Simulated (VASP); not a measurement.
# Nb2PdSe4 (Pmma) in VASP: single point with PBE

Aim: the single point of Nb2PdSe4 with PBE.

Program: VASP 6.6.1. These are calculated values, not measurements. Logs are shortened: lines on timing, memory, paths and dates and some standing lists are left out, and cuts for length are marked.

## 1. The cell of the first run

Symmetry: Pmma, No. 51, orthorhombic system. The conventional cell has a = 13.130 Å, b = 3.524 Å, c = 6.126 Å, α = 90.00°, β = 90.00°, γ = 90.00°. Nb (site symmetry mm2) has 6 Se at 2.63 to 2.64 Å and 2 Pd at 3.29 Å and 6 Nb at 3.36 to 3.71 Å within 3.8 Å. Within 3.8 Å of Nb (site symmetry mm2) lie 6 Se at 2.61 to 2.64 Å and 6 Nb at 3.36 to 3.71 Å. Within 3.6 Å of Pd (site symmetry 2/m) lie 6 Se at 2.65 Å and 2 Nb at 3.29 Å and 2 Pd at 3.52 Å. Within 3.7 Å of Se (site symmetry m) lie 3 Nb at 2.61 to 2.63 Å and 1 Pd at 2.65 Å and 8 Se at 3.44 to 3.64 Å. Within 3.7 Å of Se (site symmetry m) lie 3 Nb at 2.64 Å and 2 Pd at 2.65 Å and 7 Se at 3.17 to 3.61 Å.

## 2. Single point, PBE

INCAR

```
SYSTEM = Nb2PdSe4
  PREC = Accurate
  ENCUT = 520
  EDIFF = 1E-6
  ISMEAR = 0
  SIGMA = 0.1
  LREAL = .FALSE.
  LASPH = .TRUE.
  NELM = 60
  ALGO = Fast
  ISIF = 2
  LWAVE = .FALSE.
  LCHARG = .TRUE.
  GGA = PE
  LVHAR = .TRUE.
  NBANDS = 73
  KPAR = 4
```

KPOINTS

```
regular mesh
0
G
  4 10 6
  0 0 0
```

POSCAR

```
Nb2PdSe4
1.0
   13.1298973413      0.0000000000      0.0000000000
    0.0000000000      3.5237499449      0.0000000000
    0.0000000000      0.0000000000      6.1257686353
Nb Pd Se
4 2 8
Direct
    0.2500000000      0.0000000000      0.0240781599
    0.2500000000      0.5000000000      0.4911083237
    0.7500000000      0.0000000000      0.9759218401
    0.7500000000      0.5000000000      0.5088916763
    0.5000000000      0.0000000000      0.0000000000
    1.0000000000      1.0000000000      0.0000000000
    0.1191719563      0.0000000000      0.3488734019
    0.3808280437      0.0000000000      0.3488734019
    0.3708299190      0.5000000000      0.8353439172
    0.1291700810      0.5000000000      0.8353439172
    0.6191719563      0.0000000000      0.6511265981
    0.8808280437      0.0000000000      0.6511265981
    0.6291700810      0.5000000000      0.1646560828
    0.8708299190      0.5000000000      0.1646560828
```

Potentials or basis: VASP PAW PBE potentials, release 64 (Nb_sv, Pd, Se).

Started as:

```bash
cat potpaw_PBE.64/Nb_sv/POTCAR potpaw_PBE.64/Pd/POTCAR potpaw_PBE.64/Se/POTCAR > POTCAR
mpirun -np 4 vasp_std > vasp.out
```

OUTCAR:

```text
SYSTEM = Nb2PdSe4
   PREC = Accurate
   ENCUT = 520
   EDIFF = 1E-6
   ISMEAR = 0
   LREAL = .FALSE.
   LASPH = .TRUE.
   NELM = 60
   ISIF = 2
   GGA = PE

 ion  position               nearest neighbor table
   1  0.250  0.000  0.024-   7 2.63   8 2.63   9 2.64  10 2.64   9 2.64  10 2.64
   2  0.250  0.500  0.491-   7 2.61   8 2.61   7 2.61   8 2.61   9 2.64  10 2.64
   3  0.750  0.000  0.976-  11 2.63  12 2.63  13 2.64  14 2.64  13 2.64  14 2.64
   4  0.750  0.500  0.509-  11 2.61  12 2.61  11 2.61  12 2.61  13 2.64  14 2.64
   5  0.500  0.000  0.000-   9 2.65  13 2.65   9 2.65  13 2.65  11 2.65   8 2.65
   6  0.000  0.000  0.000-  10 2.65  14 2.65  10 2.65  14 2.65  12 2.65   7 2.65
   7  0.119  0.000  0.349-   2 2.61   2 2.61   1 2.63   6 2.65
   8  0.381  0.000  0.349-   2 2.61   2 2.61   1 2.63   5 2.65
   9  0.371  0.500  0.835-   1 2.64   1 2.64   2 2.64   5 2.65   5 2.65
  10  0.129  0.500  0.835-   1 2.64   1 2.64   2 2.64   6 2.65   6 2.65
  11  0.619  0.000  0.651-   4 2.61   4 2.61   3 2.63   5 2.65
  12  0.881  0.000  0.651-   4 2.61   4 2.61   3 2.63   6 2.65
  13  0.629  0.500  0.165-   3 2.64   3 2.64   4 2.64   5 2.65   5 2.65
  14  0.871  0.500  0.165-   3 2.64   3 2.64   4 2.64   6 2.65   6 2.65

  LATTYP: Found a simple orthorhombic cell.
 ALAT       =     3.5237499449
 B/A-ratio  =     1.7384231943
 C/A-ratio  =     3.7261149476

  Lattice vectors:

 A1 = (   0.0000000000,   3.5237499449,   0.0000000000)
 A2 = (   0.0000000000,   0.0000000000,   6.1257686353)
 A3 = (  13.1298973413,   0.0000000000,   0.0000000000)

Analysis of symmetry for initial positions (statically):
=====================================================================
 Subroutine PRICEL returns:
 Original cell was already a primitive cell.

 Routine SETGRP: Setting up the symmetry group for a
 simple orthorhombic supercell.

 Subroutine GETGRP returns: Found  8 space group operations
 (whereof  4 operations were pure point group operations)
 out of a pool of  8 trial point group operations.

The static configuration has the point symmetry C_2h.
 The point group associated with its full space group is D_2h.

Analysis of symmetry for dynamics (positions and initial velocities):
=====================================================================
 Subroutine PRICEL returns:
 Original cell was already a primitive cell.

 Routine SETGRP: Setting up the symmetry group for a
 simple orthorhombic supercell.

 Subroutine GETGRP returns: Found  8 space group operations
 (whereof  4 operations were pure point group operations)
 out of a pool of  8 trial point group operations.

The dynamic configuration has the point symmetry C_2h.
 The point group associated with its full space group is D_2h.

 Subroutine INISYM returns: Found  8 space group operations
 (whereof  4 operations are pure point group operations),
 and found     1 'primitive' translations

----------------------------------------------------------------------------------------

                                     Primitive cell

  volume of cell :     283.4177

  direct lattice vectors                    reciprocal lattice vectors
    13.129897341  0.000000000  0.000000000     0.076162058  0.000000000  0.000000000
     0.000000000  3.523749945  0.000000000     0.000000000  0.283788582  0.000000000
     0.000000000  0.000000000  6.125768635     0.000000000  0.000000000  0.163244820

  length of vectors
    13.129897341  3.523749945  6.125768635     0.076162058  0.283788582  0.163244820

  position of ions in fractional coordinates (direct lattice)
     0.250000000  0.000000000  0.024078160
     0.250000000  0.500000000  0.491108324
     0.750000000  0.000000000  0.975921840
     0.750000000  0.500000000  0.508891676
     0.500000000  0.000000000  0.000000000
     0.000000000  0.000000000  0.000000000
     0.119171956  0.000000000  0.348873402
     0.380828044  0.000000000  0.348873402
     0.370829919  0.500000000  0.835343917
     0.129170081  0.500000000  0.835343917
     0.619171956  0.000000000  0.651126598
     0.880828044  0.000000000  0.651126598
     0.629170081  0.500000000  0.164656083
     0.870829919  0.500000000  0.164656083

  ion indices of the primitive-cell ions
   primitive index   ion index
                 1           1
                 2           2
                 3           3
                 4           4
                 5           5
                 6           6
                 7           7
                 8           8
                 9           9
                10          10
                11          11
                12          12
                13          13
                14          14

----------------------------------------------------------------------------------------

 KPOINTS: regular mesh

Automatic generation of k-mesh.
 Grid dimensions read from file:
 generate k-points for:    4   10    6

 Generating k-lattice:

  Cartesian coordinates                     Fractional coordinates (reciprocal lattice)
     0.019040514  0.000000000  0.000000000     0.250000000  0.000000000  0.000000000
     0.000000000  0.028378858  0.000000000     0.000000000  0.100000000  0.000000000
     0.000000000  0.000000000  0.027207470     0.000000000  0.000000000  0.166666667

  Length of vectors
     0.019040514  0.028378858  0.027207470

  Shift w.r.t. Gamma in fractional coordinates (k-lattice)
     0.000000000  0.000000000  0.000000000

 Subroutine IBZKPT returns following result:
 ===========================================

 Found     72 irreducible k-points:

 Following reciprocal coordinates:
            Coordinates               Weight
  0.000000  0.000000  0.000000      1.000000
  0.250000  0.000000  0.000000      2.000000
  0.500000  0.000000  0.000000      1.000000
  0.000000  0.100000  0.000000      2.000000
  0.250000  0.100000  0.000000      4.000000
  0.500000  0.100000  0.000000      2.000000
[... 16 lines left out ...]
  0.250000  0.100000  0.166667      8.000000
  0.500000  0.100000  0.166667      4.000000
 [... further k-points ...]
   k-points           NKPTS =     72   k-points in BZ     NKDIM =     72   number of bands    NBANDS=     73
   number of dos      NEDOS =    301   number of ions     NIONS =     14
   total plane-waves  NPLWV = 131712
   dimension x,y,z NGX =    98 NGY =   28 NGZ =   48
   dimension x,y,z NGXF=   196 NGYF=   56 NGZF=   96
   ions per type =               4   2   8
   NGX,Y,Z   is equivalent  to a cutoff of  12.41, 13.21, 13.03 a.u.
   NGXF,Y,Z  is equivalent  to a cutoff of  24.82, 26.42, 26.05 a.u.
 SYSTEM =  Nb2PdSe4
   PREC   = accura    normal or accurate (medium, high low for compatibility)
   ISTART =      0    job   : 0-new  1-cont  2-samecut
   ICHARG =      2    charge: 1-file 2-atom 10-const
   ISPIN  =      1    spin polarized calculation?
   LNONCOLLINEAR =      F non collinear calculations
   LSORBIT =      F    spin-orbit coupling
   LASPH  =      T    aspherical Exc in radial PAW
   ENCUT  =  520.0 eV  38.22 Ry    6.18 a.u.  24.41  6.55 11.39*2*pi/ulx,y,z
   NELM   =     60;   NELMIN=  2; NELMDL= -5     # of ELM steps
   EDIFF  = 0.1E-05   stopping-criterion for ELM
   LREAL  =      F    real-space projection
   EDIFFG = 0.1E-04   stopping-criterion for IOM
   NSW    =      0    number of steps for IOM
   IBRION =     -1    ionic relax: 0-MD 1-quasi-New 2-CG
   NFREE  =      0    steps in history (QN), initial steepest desc. (CG)
   ISIF   =      2    stress and relaxation
   ISYM   =      2    0-nonsym 1-usesym 2-fastsym
   POTIM  = 0.5000    time-step for ionic-motion
   TEBEG  =    0.0;   TEEND  =   0.0 temperature during run
   PSTRESS=    0.0 pullay stress
   NELECT =     120.0000    total number of electrons
   NUPDOWN=      -1.0000    fix difference up-down
   EMIN   =  10.00;   EMAX   =-10.00  energy-range for DOS
   EFERMI =   0.00;   METHOD = LEGACY
   ISMEAR =     0;   SIGMA  =   0.10  broadening in eV -4-tet -1-fermi 0-gaus
   EFERMI_NEDOS =   21; number of points for ismear=-14 and -15
   IALGO  =     68    algorithm
   IMIX   =      4    mixing-type and parameters
     AMIX     =   0.40;   BMIX     =  1.00
     AMIX_MAG =   1.60;   BMIX_MAG =  1.00
  volume/ion in A,a.u.               =      20.24       136.61
  Fermi-wavevector in a.u.,A,eV,Ry     =   1.229305  2.323049 20.560992  1.511190
  Thomas-Fermi vector in A             =   2.364197
   LORBIT       =      0    0 simple, 1 ext, 2 COOP (PROOUT), +10 PAW based schemes
   GGA     = PE    functional components
   LHFCALC =     F    Hartree Fock is set to
   AEXX    =    0.0000 exact exchange contribution
   IVDW    =     0    specifies the selected vdW correction
   LEPSILON=     F    determine dielectric tensor
   LRPA    =     F    only Hartree local field effects (RPA)
 non-spin polarized calculation
 RMM-DIIS sequential band-by-band and
 Gauss-broadening in eV      SIGMA  =   0.10
  energy-cutoff  :      520.00
  volume of cell :      283.42
 maximum number of plane-waves:      7669
 NGX is ok and might be reduce to    98
   NGX = 49   NGY = 13   NGZ = 23

 number of electron     119.9999989 magnetization

 Free energy of the ion-electron system (eV)
  ---------------------------------------------------
  ext. energy  EPLUGINS =         0.00000000
  ---------------------------------------------------
  free energy    TOTEN  =       -89.65258497 eV

  energy without entropy =      -89.61730007  energy(sigma->0) =      -89.63494252

 E-fermi :   7.0714     XC(G=0): -10.7870

 val. band max:        7.0679176528   @ k =   0.5000   0.1000   0.0000
 cond. band min:       7.0734968349   @ k =   0.2500   0.1000   0.1667
 fundamental gap:      0.0055791821
 Fermi energy:         7.0714200746

 k-point     1 :       0.0000    0.0000    0.0000
  band No.  band energies     occupation
      1     -48.4278      2.00000
      2     -48.4278      2.00000
      3     -48.3950      2.00000
      4     -48.3950      2.00000
      5     -24.6128      2.00000
      6     -24.6128      2.00000
[... 64 lines left out ...]
     71       9.3152      0.00000
     72       9.4214      0.00000

 k-point     2 :       0.2500    0.0000    0.0000
  band No.  band energies     occupation
      1     -48.4278      2.00000
      2     -48.4278      2.00000
      3     -48.3950      2.00000
      4     -48.3950      2.00000
      5     -24.6128      2.00000
      6     -24.6128      2.00000
[... 64 lines left out ...]
     71       9.4398      0.00000
     72       9.4772      0.00000

 k-point     3 :       0.5000    0.0000    0.0000
  band No.  band energies     occupation
      1     -48.4278      2.00000
      2     -48.4278      2.00000
      3     -48.3950      2.00000
      4     -48.3950      2.00000
      5     -24.6128      2.00000
      6     -24.6128      2.00000
[... 1564 lines left out ...]
     71       9.3941      0.00000
     72       9.5376      0.00000

 k-point    24 :       0.5000    0.1000    0.1667
  band No.  band energies     occupation
      1     -48.4262      2.00000
      2     -48.4262      2.00000
      3     -48.3949      2.00000
      4     -48.3949      2.00000
      5     -24.5971      2.00000
      6     -24.5971      2.00000
[... 64 lines left out ...]
     71       9.4346      0.00000
     72       9.6388      0.00000

 [... further k-points ...]

 [bands above 72 left out]

------------------------ aborting loop because EDIFF is reached ----------------------------------------

  FORCE on cell =-STRESS in cart. coord.  units (eV):
  Direction    XX          YY          ZZ          XY          YZ          ZX
  --------------------------------------------------------------------------------------
  -------------------------------------------------------------------------------------
  Total       -0.0579816     -0.1074957     -0.1353009      0.0000000      0.0000000      0.0000000
  in kB       -0.3277735     -0.6076796     -0.7648642      0.0000000      0.0000000      0.0000000
  external PRESSURE =      -0.5667724 kB  Pullay stress =       0.0000000 kB

 VOLUME and BASIS-vectors are now :
 -----------------------------------------------------------------------------
  energy-cutoff  :      520.00
  volume of cell :      283.42
      direct lattice vectors                 reciprocal lattice vectors
    13.129897341  0.000000000  0.000000000     0.076162058  0.000000000  0.000000000
     0.000000000  3.523749945  0.000000000     0.000000000  0.283788582  0.000000000
     0.000000000  0.000000000  6.125768635     0.000000000  0.000000000  0.163244820

 POSITION                                       TOTAL-FORCE (eV/Angst)
 -----------------------------------------------------------------------------------
      3.28247      0.00000      0.14750        -0.000000     -0.000000      0.002293
      3.28247      1.76187      3.00842        -0.000000     -0.000000      0.002909
      9.84742      0.00000      5.97827        -0.000000     -0.000000     -0.002293
      9.84742      1.76187      3.11735        -0.000000     -0.000000     -0.002909
      6.56495      0.00000      0.00000        -0.000000     -0.000000     -0.000000
      0.00000      0.00000      0.00000        -0.000000     -0.000000     -0.000000
      1.56472      0.00000      2.13712        -0.002101     -0.000000     -0.006707
      5.00023      0.00000      2.13712         0.002101     -0.000000     -0.006707
      4.86896      1.76187      5.11712        -0.007852     -0.000000     -0.007568
      1.69599      1.76187      5.11712         0.007852     -0.000000     -0.007568
      8.12966      0.00000      3.98865        -0.002101     -0.000000      0.006707
     11.56518      0.00000      3.98865         0.002101     -0.000000      0.006707
      8.26094      1.76187      1.00865         0.007852      0.000000      0.007568
     11.43391      1.76187      1.00865        -0.007852      0.000000      0.007568
 -----------------------------------------------------------------------------------
    total drift:                                0.000000     -0.000000     -0.000000

  FREE ENERGIE OF THE ION-ELECTRON SYSTEM (eV)
  ---------------------------------------------------
  free  energy   TOTEN  =       -89.6525849705 eV

  energy  without entropy=      -89.6173000748  energy(sigma->0) =      -89.63494252
```

Wall time 29 min (4 MPI ranks of Oxide Virtual Turin-like, shared host); peak memory 1.1 GiB.

What came out:

```yaml
Free_energy: -89.6526 eV
Pressure: -0.1 GPa
Largest_force: 0.011 eV/Å
Band_gap_on_the_k_mesh: zero (bands 60 and 61 overlap by 0.45 eV)
```

Forces on the atoms (eV/Å):
```
Nb   0.000  0.000  0.002
Nb   0.000  0.000  0.003
Nb   0.000  0.000 -0.002
Nb   0.000  0.000 -0.003
Pd   0.000  0.000  0.000
Pd   0.000  0.000  0.000
Se  -0.002  0.000 -0.007
Se   0.002  0.000 -0.007
Se  -0.008  0.000 -0.008
Se   0.008  0.000 -0.008
Se  -0.002  0.000  0.007
Se   0.002  0.000  0.007
Se   0.008  0.000  0.008
Se  -0.008  0.000  0.008
```
